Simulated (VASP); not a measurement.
Input of a VASP 6.6.1 run:

File INCAR:

```
PREC     = Accurate       # precision mode
ENCUT    = 520            # plane-wave cutoff, eV
EDIFF    = 1E-8           # SCF threshold, eV
ISMEAR   = 0              # smearing method
SIGMA    = 0.15           # smearing width, eV
LREAL    = F              # projectors in reciprocal space
LASPH    = T              # aspherical terms in the spheres
NELM     = 100            # most SCF steps
ALGO     = Normal         # electronic algorithm
ISIF     = 2              # what is computed and relaxed
LWAVE    = F              # write WAVECAR
LCHARG   = F              # write CHGCAR
GGA      = PS             # functional
IBRION   = 8              # ionic algorithm
NSW      = 1              # ionic steps
KPAR     = 2
```

Contents of KPOINTS:

```
Automatic mesh
0
Gamma
  12 12 8
```

The input POSCAR:

```
Ge
1.0
    3.9969678642      0.0000000000      0.0000000000
   -1.9984839321      3.4614757085      0.0000000000
    0.0000000000      0.0000000000      6.5963651330
Ge
4
Direct
    0.6666666667      0.3333333333      0.0629118565
    0.3333333333      0.6666666667      0.5629118565
    0.6666666667      0.3333333333      0.4370881435
    0.3333333333      0.6666666667      0.9370881435
```

Potentials or basis: VASP PAW PBE potentials, release 64 (Ge_d).

Launch:

```bash
$ cat potpaw_PBE.64/Ge_d/POTCAR > POTCAR
$ mpirun -np 2 vasp_std > vasp.out
```

(1) Predict the highest phonon frequency at Γ.

Results:

(1) 288 cm⁻¹.

Timing: the PBEsol phonon run behind this needed 16 min (wall time) on 2 MPI ranks of Intel Xeon 6975P-C (Granite Rapids). The host was shared with other jobs, which can slow a run.
